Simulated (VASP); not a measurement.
# TiC (Fm-3m) in VASP: phonons with PBE+D4

Aim: the phonons of TiC with PBE+D4.

Everything below comes from runs of VASP 6.6.1. Logs are shortened: lines on timing, memory, paths and dates and some standing lists are left out, and cuts for length are marked.

### 1 The cell of the first run

It takes space group Fm-3m (No. 225, cubic). The conventional cell has a = 4.319 Å, b = 4.319 Å, c = 4.319 Å, α = 90.00°, β = 90.00°, γ = 90.00°. Ti (site symmetry m-3m) has 6 C at 2.16 Å within 2.9 Å. Within 2.9 Å of C (site symmetry m-3m) lie 6 Ti at 2.16 Å.

### 2 Phonons, PBE+D4

INCAR reads:

```
SYSTEM = TiC
  PREC = Accurate
  ENCUT = 600
  EDIFF = 1E-8
  ISMEAR = 0
  SIGMA = 0.15
  LREAL = .False.
  LASPH = .True.
  NELM = 120
  ALGO = Normal
  ISIF = 2
  LWAVE = .False.
  LCHARG = .False.
  GGA = PE
  IVDW = 13
  IBRION = 6
  NFREE = 2
  POTIM = 0.015
  NSW = 1
  GGA_COMPAT = .False.
```

KPOINTS reads:

```
Automatic mesh
0
Gamma
  12 12 12
  0 0 0
```

POSCAR reads:

```
TiC
1.0
    0.0000000000      2.1593000000      2.1593000000
    2.1593000000      0.0000000000      2.1593000000
    2.1593000000      2.1593000000      0.0000000000
Ti C
1 1
Direct
    0.0000000000      0.0000000000      0.0000000000
    0.5000000000      0.5000000000      0.5000000000
```

Potentials or basis: VASP PAW PBE potentials, release 64 (Ti_sv, C).

Launch:

```sh
> cat potpaw_PBE.64/Ti_sv/POTCAR potpaw_PBE.64/C/POTCAR > POTCAR
> mpirun -np 1 vasp_std > vasp.out
```

OUTCAR:

```text
SYSTEM = TiC
   PREC = Accurate
   ENCUT = 600
   EDIFF = 1E-8
   ISMEAR = 0
   LREAL = .False.
   LASPH = .True.
   NELM = 120
   ISIF = 2
   GGA = PE
   IVDW = 13
   IBRION = 6
   NFREE = 2
   POTIM = 0.015
   NSW = 1

 ion  position               nearest neighbor table
   1  0.000  0.000  0.000-   2 2.16   2 2.16   2 2.16   2 2.16   2 2.16   2 2.16
   2  0.500  0.500  0.500-   1 2.16   1 2.16   1 2.16   1 2.16   1 2.16   1 2.16

  LATTYP: Found a face centered cubic cell.
 ALAT       =     4.3186000000

  Lattice vectors:

 A1 = (   0.0000000000,   2.1593000000,   2.1593000000)
 A2 = (   2.1593000000,   0.0000000000,   2.1593000000)
 A3 = (   2.1593000000,   2.1593000000,   0.0000000000)

Analysis of symmetry for initial positions (statically):
=====================================================================
 Subroutine PRICEL returns:
 Original cell was already a primitive cell.

 Routine SETGRP: Setting up the symmetry group for a
 face centered cubic supercell.

 Subroutine GETGRP returns: Found 48 space group operations
 (whereof 48 operations were pure point group operations)
 out of a pool of 48 trial point group operations.

The static configuration has the point symmetry O_h .

Analysis of symmetry for dynamics (positions and initial velocities):
=====================================================================
 Subroutine PRICEL returns:
 Original cell was already a primitive cell.

 Routine SETGRP: Setting up the symmetry group for a
 face centered cubic supercell.

 Subroutine GETGRP returns: Found 48 space group operations
 (whereof 48 operations were pure point group operations)
 out of a pool of 48 trial point group operations.

The dynamic configuration has the point symmetry O_h .

 Subroutine INISYM returns: Found 48 space group operations
 (whereof 48 operations are pure point group operations),
 and found     1 'primitive' translations

----------------------------------------------------------------------------------------

                                     Primitive cell

  volume of cell :      20.1358

  direct lattice vectors                    reciprocal lattice vectors
     0.000000000  2.159300000  2.159300000    -0.231556523  0.231556523  0.231556523
     2.159300000  0.000000000  2.159300000     0.231556523 -0.231556523  0.231556523
     2.159300000  2.159300000  0.000000000     0.231556523  0.231556523 -0.231556523

  length of vectors
     3.053711345  3.053711345  3.053711345     0.401067663  0.401067663  0.401067663

  position of ions in fractional coordinates (direct lattice)
     0.000000000  0.000000000  0.000000000
     0.500000000  0.500000000  0.500000000

  ion indices of the primitive-cell ions
   primitive index   ion index
                 1           1
                 2           2

----------------------------------------------------------------------------------------

 KPOINTS: Automatic mesh

Automatic generation of k-mesh.
 Grid dimensions read from file:
 generate k-points for:   12   12   12

 Generating k-lattice:

  Cartesian coordinates                     Fractional coordinates (reciprocal lattice)
    -0.019296377  0.019296377  0.019296377     0.083333333  0.000000000  0.000000000
     0.019296377 -0.019296377  0.019296377     0.000000000  0.083333333  0.000000000
     0.019296377  0.019296377 -0.019296377     0.000000000  0.000000000  0.083333333

  Length of vectors
     0.033422305  0.033422305  0.033422305

  Shift w.r.t. Gamma in fractional coordinates (k-lattice)
     0.000000000  0.000000000  0.000000000

 Subroutine IBZKPT returns following result:
 ===========================================

 Found     72 irreducible k-points:

 Following reciprocal coordinates:
            Coordinates               Weight
  0.000000  0.000000  0.000000      1.000000
  0.083333  0.000000  0.000000      8.000000
  0.166667  0.000000  0.000000      8.000000
  0.250000  0.000000  0.000000      8.000000
  0.333333  0.000000  0.000000      8.000000
  0.416667  0.000000  0.000000      8.000000
[... 16 lines left out ...]
  0.500000  0.166667  0.000000     24.000000
 -0.416667  0.166667  0.000000     24.000000
 [... further k-points ...]
   k-points           NKPTS =     72   k-points in BZ     NKDIM =     72   number of bands    NBANDS=     12
   number of dos      NEDOS =    301   number of ions     NIONS =      2
   total plane-waves  NPLWV =  13824
   dimension x,y,z NGX =    24 NGY =   24 NGZ =   24
   dimension x,y,z NGXF=    48 NGYF=   48 NGZF=   48
   ions per type =               1   1
   NGX,Y,Z   is equivalent  to a cutoff of  13.07, 13.07, 13.07 a.u.
   NGXF,Y,Z  is equivalent  to a cutoff of  26.13, 26.13, 26.13 a.u.
 SYSTEM =  TiC
   PREC   = accura    normal or accurate (medium, high low for compatibility)
   ISTART =      0    job   : 0-new  1-cont  2-samecut
   ICHARG =      2    charge: 1-file 2-atom 10-const
   ISPIN  =      1    spin polarized calculation?
   LNONCOLLINEAR =      F non collinear calculations
   LSORBIT =      F    spin-orbit coupling
   LASPH  =      T    aspherical Exc in radial PAW
   ENCUT  =  600.0 eV  44.10 Ry    6.64 a.u.   6.10  6.10  6.10*2*pi/ulx,y,z
   NELM   =    120;   NELMIN=  2; NELMDL= -5     # of ELM steps
   EDIFF  = 0.1E-07   stopping-criterion for ELM
   LREAL  =      F    real-space projection
   EDIFFG = 0.1E-06   stopping-criterion for IOM
   NSW    =     61    number of steps for IOM
   IBRION =      6    ionic relax: 0-MD 1-quasi-New 2-CG
   NFREE  =      2    steps in history (QN), initial steepest desc. (CG)
   ISIF   =      2    stress and relaxation
   ISYM   =      2    0-nonsym 1-usesym 2-fastsym
   POTIM  = 0.0150    time-step for ionic-motion
   TEBEG  =    0.0;   TEEND  =   0.0 temperature during run
   PSTRESS=    0.0 pullay stress
   NELECT =      16.0000    total number of electrons
   NUPDOWN=      -1.0000    fix difference up-down
   EMIN   =  10.00;   EMAX   =-10.00  energy-range for DOS
   EFERMI =   0.00;   METHOD = LEGACY
   ISMEAR =     0;   SIGMA  =   0.15  broadening in eV -4-tet -1-fermi 0-gaus
   EFERMI_NEDOS =   21; number of points for ismear=-14 and -15
   IALGO  =     38    algorithm
   IMIX   =      4    mixing-type and parameters
     AMIX     =   0.40;   BMIX     =  1.00
     AMIX_MAG =   1.60;   BMIX_MAG =  1.00
  volume/ion in A,a.u.               =      10.07        67.94
  Fermi-wavevector in a.u.,A,eV,Ry     =   1.516323  2.865436 31.283015  2.299237
  Thomas-Fermi vector in A             =   2.625728
   LORBIT       =      0    0 simple, 1 ext, 2 COOP (PROOUT), +10 PAW based schemes
   GGA     = PE    functional components
   LHFCALC =     F    Hartree Fock is set to
   AEXX    =    0.0000 exact exchange contribution
   IVDW    =    13    specifies the selected vdW correction
   LEPSILON=     F    determine dielectric tensor
   LRPA    =     F    only Hartree local field effects (RPA)
 finite differences with symmetry
 non-spin polarized calculation
 Gauss-broadening in eV      SIGMA  =   0.15
  energy-cutoff  :      600.00
  volume of cell :       20.14
 maximum number of plane-waves:       692
   NGX = 13   NGY = 13   NGZ = 13

--------------------------------------- Ionic step        1  -------------------------------------------

 number of electron      16.0000002 magnetization

 Free energy of the ion-electron system (eV)
  ---------------------------------------------------
  ext. energy  EPLUGINS =         0.00000000
  ---------------------------------------------------
  free energy    TOTEN  =       -18.70974614 eV

  energy without entropy =      -18.70649191  energy(sigma->0) =      -18.70811902

------------------------ aborting loop because EDIFF is reached ----------------------------------------

  DFT-D4 for vdW energy calculation

  Edisp (eV):   -0.55850

  FORCE on cell =-STRESS in cart. coord.  units (eV):
  Direction    XX          YY          ZZ          XY          YZ          ZX
  --------------------------------------------------------------------------------------
  -------------------------------------------------------------------------------------
  Total      -0.27983    -0.27983    -0.27983     0.00000     0.00000    -0.00000
  in kB     -22.26554   -22.26554   -22.26554     0.00000     0.00000    -0.00000
  external pressure =      -22.27 kB  Pullay stress =        0.00 kB
[... 141 lines left out ...]
  energy  without entropy=      -19.2639461179  energy(sigma->0) =      -19.26556245

--------------------------------------- Ionic step        5  -------------------------------------------

 number of electron      16.0000002 magnetization

 Free energy of the ion-electron system (eV)
  ---------------------------------------------------
  ext. energy  EPLUGINS =         0.00000000
  ---------------------------------------------------
  free energy    TOTEN  =       -18.70866850 eV

  energy without entropy =      -18.70543585  energy(sigma->0) =      -18.70705217

 E-fermi :   9.5457     XC(G=0): -12.7439

 val. band max:        9.5321719722   @ k =   0.1667   0.1667   0.0000
 cond. band min:       9.6260004793   @ k =   0.0000   0.4167   0.3333
 fundamental gap:      0.0938285070
 Fermi energy:         9.5456943274

 k-point     1 :       0.0000    0.0000    0.0000
  band No.  band energies     occupation
      1     -47.0473      2.00000
      2     -23.0673      2.00000
      3     -23.0673      2.00000
      4     -23.0671      2.00000
      5      -2.9204      2.00000
      6      10.2045      0.00000
      7      10.2045      0.00000
      8      10.2131      0.00000
      9      11.1434      0.00000
     10      11.2155      0.00000
     11      11.2155      0.00000
     12      11.2480      0.00000
[... 331 lines left out ...]
 k-point    24 :      -0.4167    0.1667    0.0000
  band No.  band energies     occupation
      1     -46.9641      2.00000
      2     -23.5273      2.00000
      3     -23.2093      2.00000
      4     -23.1353      2.00000
      5       0.3736      2.00000
      6       4.2680      2.00000
      7       6.5590      2.00000
      8       6.8394      2.00000
      9      12.2754      0.00000
     10      12.3459      0.00000
     11      13.4150      0.00000
     12      16.2130      0.00000

 [... further k-points ...]

------------------------ aborting loop because EDIFF is reached ----------------------------------------

  DFT-D4 for vdW energy calculation

  Edisp (eV):   -0.55851

  FORCE on cell =-STRESS in cart. coord.  units (eV):
  Direction    XX          YY          ZZ          XY          YZ          ZX
  --------------------------------------------------------------------------------------
  -------------------------------------------------------------------------------------
  Total      -0.27106    -0.27981    -0.27981     0.00000     0.00000     0.00000
  in kB     -21.56807   -22.26426   -22.26426     0.00000     0.00000     0.00000
  external pressure =      -22.03 kB  Pullay stress =        0.00 kB
[... 17 lines left out ...]
  FREE ENERGIE OF THE ION-ELECTRON SYSTEM (eV)
  ---------------------------------------------------
  free  energy   TOTEN  =       -19.2671787745 eV

  energy  without entropy=      -19.2639461331  energy(sigma->0) =      -19.26556245

 INTERNAL STRAIN TENSORS FROM DISPLACED ATOMS
 ============================================

 INTERNAL STRAIN TENSOR FOR ION    1 for displacements in x,y,z  (eV/Angst):
          X           Y           Z          XY          YZ          ZX
  --------------------------------------------------------------------------------
  x     0.00000     0.00000     0.00000     0.00000     0.00000     0.00000
  y     0.00000     0.00000     0.00000     0.00000     0.00000     0.00000
  z     0.00000     0.00000     0.00000     0.00000     0.00000     0.00000

 INTERNAL STRAIN TENSOR FOR ION    2 for displacements in x,y,z  (eV/Angst):
          X           Y           Z          XY          YZ          ZX
  --------------------------------------------------------------------------------
  x     0.00000     0.00000     0.00000     0.00000     0.00000     0.00000
  y     0.00000     0.00000     0.00000     0.00000     0.00000     0.00000
  z     0.00000     0.00000     0.00000     0.00000     0.00000     0.00000

 Eigenvectors and eigenvalues of the dynamical matrix
 ----------------------------------------------------

   1 f  =   15.540753 THz    97.645432 2PiTHz  518.383729 cm-1    64.271362 meV
             X         Y         Z           dx          dy          dz
      0.000000  0.000000  0.000000     0.000000    0.447863    0.000000
      2.159300  2.159300  2.159300     0.000000   -0.894102    0.000000

   2 f  =   15.540753 THz    97.645432 2PiTHz  518.383729 cm-1    64.271362 meV
             X         Y         Z           dx          dy          dz
      0.000000  0.000000  0.000000    -0.447863    0.000000    0.000000
      2.159300  2.159300  2.159300     0.894102    0.000000    0.000000
[... 11 lines left out ...]
   5 f/i=    0.000645 THz     0.004055 2PiTHz    0.021528 cm-1     0.002669 meV
             X         Y         Z           dx          dy          dz
      0.000000  0.000000  0.000000     0.000000    0.000000    0.894102
      2.159300  2.159300  2.159300     0.000000    0.000000    0.447863

   6 f/i=    0.000645 THz     0.004055 2PiTHz    0.021528 cm-1     0.002669 meV
             X         Y         Z           dx          dy          dz
      0.000000  0.000000  0.000000     0.000000   -0.894102    0.000000
      2.159300  2.159300  2.159300     0.000000   -0.447863    0.000000

 ELASTIC MODULI CONTR FROM IONIC RELAXATION (kBar)
 Direction    XX          YY          ZZ          XY          YZ          ZX
 --------------------------------------------------------------------------------
 XX           0.0000      0.0000      0.0000      0.0000      0.0000      0.0000
 YY           0.0000      0.0000      0.0000      0.0000      0.0000      0.0000
 ZZ           0.0000      0.0000      0.0000      0.0000      0.0000      0.0000
 XY           0.0000      0.0000      0.0000      0.0000      0.0000      0.0000
 YZ           0.0000      0.0000      0.0000      0.0000      0.0000      0.0000
 ZX           0.0000      0.0000      0.0000      0.0000      0.0000      0.0000
 --------------------------------------------------------------------------------
```

It took 84 s on 1 thread of Intel Xeon (Emerald Rapids), shared host; peak memory 0.22 GiB.

Results:

```yaml
Highest_phonon_frequency_at_Γ: 518 cm⁻¹
Dispersion_energy_per_atom: -0.279 eV
```

Phonon frequencies in cm⁻¹ (negative: imaginary):
| q point | frequencies |
| --- | --- |
| (0.000, 0.000, 0.000) | 0 0 0 518 518 518 |

Caveat: the cell stands under pressure or tension, which shifts response properties.
